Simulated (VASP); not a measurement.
Here is a VASP 6.6.1 calculation.

File INCAR:

```
SYSTEM = BiPO
PREC = Accurate
ENCUT = 600
EDIFF = 1E-6
ISMEAR = 0
SIGMA = 0.1
LREAL = .False.
LASPH = .True.
NELM = 100
ALGO = Normal
ISIF = 3
LWAVE = .False.
LCHARG = .False.
GGA = PE
IVDW = 12
IBRION = 2
NSW = 100
EDIFFG = -0.01
```

File KPOINTS:

```
Automatic mesh
0
Gamma
  15 15 8
  0 0 0
```

POSCAR

```
BiPO
1.0
    3.4502185396      0.0000000000      0.0000000000
   -1.7251092698      2.9879769039      0.0000000000
    0.0000000000      0.0000000000      5.5003324188
Bi P O
1 1 1
Direct
    0.6666666667      0.3333333333      0.6324327586
    0.0000000000      0.0000000000      0.0289531650
    0.3333333333      0.6666666667      0.4146693665
```

Potentials or basis: VASP PAW PBE potentials, release 64 (Bi_d, P, O).

Run with:

```console
$ cat potpaw_PBE.64/Bi_d/POTCAR potpaw_PBE.64/P/POTCAR potpaw_PBE.64/O/POTCAR > POTCAR
$ mpirun -np 1 vasp_std > vasp.out
```

**Question.** Predict the dispersion energy per atom.

**Answer.** -0.314 eV.

**Question.** Estimate the band gap on the k mesh.

**Answer.** Zero (bands 13 and 14 overlap by 3.19 eV).

Stress tensor (GPa, compression positive):
```
-0.02  0.00  0.00
 0.00 -0.02  0.00
 0.00  0.00  0.08
```

Caveat: spin-orbit coupling is left out, which moves the levels of the heavy elements.

Timing: the PBE+D3(BJ) cell relaxation behind this (3 atoms in its input) needed 21 min of wall time on one MPI rank of AMD EPYC 9R45 (Zen 5). The host was shared with other jobs, which can slow a run.
